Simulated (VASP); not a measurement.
# ZnO in VASP: a series of runs, part 2 of 2

VASP 6.6.1. The steps go on from the part before.

## 4. Single point, PBE

This run uses another cell than the first one.

INCAR reads:

```
SYSTEM = ZnO
ALGO     = Normal         ! electronic algorithm
DIPOL    = 0.5 0.5 0.500
EDIFF    = 1E-6           ! SCF threshold, eV
ENCUT    = 520            ! plane-wave cutoff, eV
GGA      = PE             ! functional
GGA_COMPAT= .False.      
IDIPOL   = 3            
ISIF     = 2              ! what is computed and relaxed
ISMEAR   = 0              ! smearing method
LASPH    = .True.         ! aspherical terms in the spheres
LCHARG   = .False.        ! write CHGCAR
LDIPOL   = .True.       
LREAL    = .False.        ! projectors in reciprocal space
LWAVE    = .False.        ! write WAVECAR
NBANDS   = 16             ! bands
NELM     = 120            ! most SCF steps
NELMDL   = -8           
PREC     = Accurate       ! precision mode
SIGMA    = 0.02           ! smearing width, eV
```

KPOINTS reads:

```
k-points
0
Gamma
  9 9 1
  0 0 0
```

POSCAR reads:

```
ZnO
1.0
    3.3670000000      0.0000000000      0.0000000000
   -1.6835000000      2.9159075345      0.0000000000
    0.0000000000      0.0000000000     28.0000000000
Zn O
1 1
Direct
    0.3333333333      0.6666666667      0.5000000000
    0.6666666667      0.3333333333      0.5000000000
```

Potentials or basis: VASP PAW PBE potentials, release 64 (Zn, O).

Launch:

```sh
$ cat potpaw_PBE.64/Zn/POTCAR potpaw_PBE.64/O/POTCAR > POTCAR
$ mpirun -np 1 vasp_std > vasp.out
```

OUTCAR:

```text
SYSTEM = ZnO
   EDIFF = 1E-6
   ENCUT = 520
   GGA = PE
   ISIF = 2
   ISMEAR = 0
   LASPH = .True.
   LREAL = .False.
   NELM = 120
   NELMDL = -8
   PREC = Accurate

 ion  position               nearest neighbor table
   1  0.333  0.667  0.500-   2 1.94   2 1.94   2 1.94
   2  0.667  0.333  0.500-   1 1.94   1 1.94   1 1.94

  LATTYP: Found a hexagonal cell.
 ALAT       =     3.3670000000
 C/A-ratio  =     8.3160083160

  Lattice vectors:

 A1 = (   3.3670000000,   0.0000000000,   0.0000000000)
 A2 = (  -1.6835000000,   2.9159075345,   0.0000000000)
 A3 = (   0.0000000000,   0.0000000000,  28.0000000000)

Analysis of symmetry for initial positions (statically):
=====================================================================
 Subroutine PRICEL returns:
 Original cell was already a primitive cell.

 Routine SETGRP: Setting up the symmetry group for a
 hexagonal supercell.

 Subroutine GETGRP returns: Found 12 space group operations
 (whereof 12 operations were pure point group operations)
 out of a pool of 24 trial point group operations.

[... 157 lines left out ...]
 cond. band min:      -3.3041843439   @ k =   0.0000   0.0000   0.0000
 fundamental gap:      1.6157817113
 Fermi energy:        -4.7531661001

 k-point     1 :       0.0000    0.0000    0.0000
  band No.  band energies     occupation
      1     -21.8440      2.00000
      2     -10.6527      2.00000
      3     -10.6527      2.00000
      4      -9.5858      2.00000
      5      -9.5506      2.00000
      6      -9.5506      2.00000
[... 205 lines left out ...]
      3      -9.9311      2.00000
      4      -9.6525      2.00000
      5      -9.6332      2.00000
      6      -8.9771      2.00000
[... 8 lines left out ...]
     15       5.8699      0.00000
     16       6.3219      0.00000

------------------------ aborting loop because EDIFF is reached ----------------------------------------

 vacuum level on the upper side and lower side of the slab       (xc-potential included)        -0.008        -0.008

  FORCE on cell =-STRESS in cart. coord.  units (eV):
  Direction    XX          YY          ZZ          XY          YZ          ZX
  --------------------------------------------------------------------------------------
  -------------------------------------------------------------------------------------
  Total       -1.8578241     -1.8578241     -0.0224149      0.0000000      0.0000000      0.0000000
  in kB      -10.8278015    -10.8278015     -0.1306391      0.0000000      0.0000000      0.0000000
  external PRESSURE =      -7.2620807 kB  Pullay stress =       0.0000000 kB

 VOLUME and BASIS-vectors are now :
 -----------------------------------------------------------------------------
  energy-cutoff  :      520.00
  volume of cell :      274.90
      direct lattice vectors                 reciprocal lattice vectors
     3.367000000  0.000000000  0.000000000     0.297000297  0.171473201  0.000000000
    -1.683500000  2.915907535  0.000000000     0.000000000  0.342946403  0.000000000
     0.000000000  0.000000000 28.000000000     0.000000000  0.000000000  0.035714286

 POSITION                                       TOTAL-FORCE (eV/Angst)
 -----------------------------------------------------------------------------------
     -0.00000      1.94394     14.00000        -0.000000      0.000000      0.000000
      1.68350      0.97197     14.00000         0.000000     -0.000000      0.000000
 -----------------------------------------------------------------------------------
    total drift:                               -0.000004      0.000002     -0.000000

  FREE ENERGIE OF THE ION-ELECTRON SYSTEM (eV)
  ---------------------------------------------------
  free  energy   TOTEN  =        -8.4353506346 eV

  energy  without entropy=       -8.4353506346  energy(sigma->0) =       -8.43535063

 vacuum level on the upper side and lower side of the slab         0.545         0.545
```

OSZICAR:

```text
N       E                     dE             d eps       ncg     rms          rms(c)
DAV:   1     0.118117308067E+03    0.11812E+03   -0.65054E+03   384   0.811E+02
DAV:   2     0.103104819320E+02   -0.10781E+03   -0.99514E+02   520   0.190E+02
DAV:   3    -0.101370914904E+02   -0.20448E+02   -0.20177E+02   448   0.845E+01
[... 18 lines left out ...]
DAV:  22    -0.843533711973E+01   -0.15024E-04   -0.66211E-07   352   0.516E-03    0.625E-04
DAV:  23    -0.843534567934E+01   -0.85596E-05   -0.35006E-07   352   0.838E-03    0.686E-04
DAV:  24    -0.843534873722E+01   -0.30579E-05   -0.15499E-07   336   0.370E-03    0.364E-04
DAV:  25    -0.843535026168E+01   -0.15245E-05   -0.28588E-08   336   0.125E-03    0.806E-05
DAV:  26    -0.843535063459E+01   -0.37292E-06   -0.94597E-09   352   0.712E-04
   1 F= -.84353506E+01 E0= -.84353506E+01  d E =-.172707E-33
```

Wall time 1.9 min (1 thread of Intel Xeon 8481C, shared host); peak memory 0.39 GiB.

Results:

```yaml
Free_energy: -8.4354 eV
Band_gap_on_the_k_mesh: 1.62 eV
```

## 5. Single point, PBE

This run uses another cell than the first one.

INCAR reads:

```
PREC = Accurate
ENCUT = 520
EDIFF = 1E-6
ISMEAR = 0
SIGMA = 0.02
LREAL = False
LASPH = True
NELM = 120
ALGO = Normal
ISIF = 2
LWAVE = False
LCHARG = True
LDIPOL = True
IDIPOL = 3
DIPOL = 0.5 0.5 0.500
GGA = PE
LELF = True
LVHAR = True
LVACPOTAV = True
NBANDS = 16
GGA_COMPAT = False
NELMDL = -8
```

KPOINTS reads:

```
Automatic mesh
0
Gamma
  9 9 1
```

POSCAR reads:

```
ZnO
1.0
    3.4090000000      0.0000000000      0.0000000000
   -1.7045000000      2.9522806015      0.0000000000
    0.0000000000      0.0000000000     28.0000000000
Zn O
1 1
Direct
    0.3333333333      0.6666666667      0.5000000000
    0.6666666667      0.3333333333      0.5000000000
```

Potentials or basis: VASP PAW PBE potentials, release 64 (Zn, O).

Launch:

```sh
$ cat potpaw_PBE.64/Zn/POTCAR potpaw_PBE.64/O/POTCAR > POTCAR
$ mpirun -np 1 vasp_std > vasp.out
```

OUTCAR:

```text
PREC = Accurate
   ENCUT = 520
   EDIFF = 1E-6
   ISMEAR = 0
   LREAL = False
   LASPH = True
   NELM = 120
   ISIF = 2
   GGA = PE
   NELMDL = -8

 ion  position               nearest neighbor table
   1  0.333  0.667  0.500-   2 1.97   2 1.97   2 1.97
   2  0.667  0.333  0.500-   1 1.97   1 1.97   1 1.97

  LATTYP: Found a hexagonal cell.
 ALAT       =     3.4090000000
 C/A-ratio  =     8.2135523614

  Lattice vectors:

 A1 = (   3.4090000000,   0.0000000000,   0.0000000000)
 A2 = (  -1.7045000000,   2.9522806015,   0.0000000000)
 A3 = (   0.0000000000,   0.0000000000,  28.0000000000)

Analysis of symmetry for initial positions (statically):
=====================================================================
 Subroutine PRICEL returns:
 Original cell was already a primitive cell.

 Routine SETGRP: Setting up the symmetry group for a
 hexagonal supercell.

 Subroutine GETGRP returns: Found 12 space group operations
 (whereof 12 operations were pure point group operations)
 out of a pool of 24 trial point group operations.

The static configuration has the point symmetry D_3h.

Analysis of symmetry for dynamics (positions and initial velocities):
=====================================================================
[... 155 lines left out ...]
 Fermi energy:        -4.9116723649

 k-point     1 :       0.0000    0.0000    0.0000
  band No.  band energies     occupation
      1     -21.7297      2.00000
      2     -10.6188      2.00000
      3     -10.6188      2.00000
      4      -9.6721      2.00000
      5      -9.6377      2.00000
      6      -9.6377      2.00000
[... 205 lines left out ...]
      3      -9.9714      2.00000
      4      -9.7296      2.00000
      5      -9.6914      2.00000
      6      -9.0970      2.00000
[... 8 lines left out ...]
     15       5.7211      0.00000
     16       6.1551      0.00000

------------------------ aborting loop because EDIFF is reached ----------------------------------------

  FORCE on cell =-STRESS in cart. coord.  units (eV):
  Direction    XX          YY          ZZ          XY          YZ          ZX
  --------------------------------------------------------------------------------------
  -------------------------------------------------------------------------------------
  Total       -2.6923397     -2.6923397     -0.0218734      0.0000000      0.0000000      0.0000000
  in kB      -15.3072710    -15.3072710     -0.1243611      0.0000000      0.0000000      0.0000000
  external PRESSURE =     -10.2463010 kB  Pullay stress =       0.0000000 kB

 VOLUME and BASIS-vectors are now :
 -----------------------------------------------------------------------------
  energy-cutoff  :      520.00
  volume of cell :      281.80
      direct lattice vectors                 reciprocal lattice vectors
     3.409000000  0.000000000  0.000000000     0.293341156  0.169360595  0.000000000
    -1.704500000  2.952280602  0.000000000     0.000000000  0.338721190  0.000000000
     0.000000000  0.000000000 28.000000000     0.000000000  0.000000000  0.035714286

 POSITION                                       TOTAL-FORCE (eV/Angst)
 -----------------------------------------------------------------------------------
     -0.00000      1.96819     14.00000        -0.000000      0.000000      0.000000
      1.70450      0.98409     14.00000         0.000000      0.000000      0.000000
 -----------------------------------------------------------------------------------
    total drift:                               -0.000004      0.000002     -0.000000

  FREE ENERGIE OF THE ION-ELECTRON SYSTEM (eV)
  ---------------------------------------------------
  free  energy   TOTEN  =        -8.3793450465 eV

  energy  without entropy=       -8.3793450465  energy(sigma->0) =       -8.37934505

 vacuum level on the upper side and lower side of the slab         0.543         0.543
```

OSZICAR:

```text
N       E                     dE             d eps       ncg     rms          rms(c)
DAV:   1     0.112992955643E+03    0.11299E+03   -0.62893E+03   384   0.792E+02
DAV:   2     0.807513922965E+01   -0.10492E+03   -0.96533E+02   528   0.187E+02
DAV:   3    -0.101291329631E+02   -0.18204E+02   -0.18091E+02   408   0.808E+01
[... 17 lines left out ...]
DAV:  21    -0.837931741245E+01   -0.15934E-04   -0.70034E-07   368   0.136E-02    0.114E-03
DAV:  22    -0.837933428701E+01   -0.16875E-04   -0.66568E-07   368   0.535E-03    0.511E-04
DAV:  23    -0.837934091057E+01   -0.66236E-05   -0.17780E-07   344   0.316E-03    0.428E-04
DAV:  24    -0.837934420218E+01   -0.32916E-05   -0.12602E-07   328   0.350E-03    0.328E-04
DAV:  25    -0.837934504646E+01   -0.84429E-06   -0.24611E-08   344   0.142E-03
   1 F= -.83793450E+01 E0= -.83793450E+01  d E =-.116363E-22
```

It took 1.7 min on 1 thread of Intel Xeon 8481C, shared host; peak memory 0.41 GiB.

What came out:

```yaml
Free_energy: -8.3793 eV
Band_gap_on_the_k_mesh: 1.58 eV
```

Levels at points of the mesh, in eV from the valence-band top:
```tsv
k point	band 6	band 7	band 8	band 9	band 10	band 11	band 12	band 13
(0.00, 0.00, 0.00)	-4.59	-1.82	0.00	0.00	1.58	4.79	5.48	5.74
```

## 6. The runs side by side

```tsv
cell	gap on the mesh (eV)
a = 3.199, b = 3.199, c = 28.000 Å, angles 90.0, 90.0, 120.0°, 2 atoms	1.66
a = 3.114, b = 3.114, c = 28.000 Å, angles 90.0, 90.0, 120.0°, 2 atoms	1.61
a = 3.367, b = 3.367, c = 28.000 Å, angles 90.0, 90.0, 120.0°, 2 atoms	1.62
a = 3.409, b = 3.409, c = 28.000 Å, angles 90.0, 90.0, 120.0°, 2 atoms	1.58
```

Alike in all rows: task single point; level PBE; potentials or basis VASP PAW PBE potentials, release 64 (Zn, O); no spin polarisation; k mesh 9 × 9 × 1; cutoff (eV) 520; smearing gaussian 0.02 eV.

Absolute energies hang on the potentials; compare differences alone.
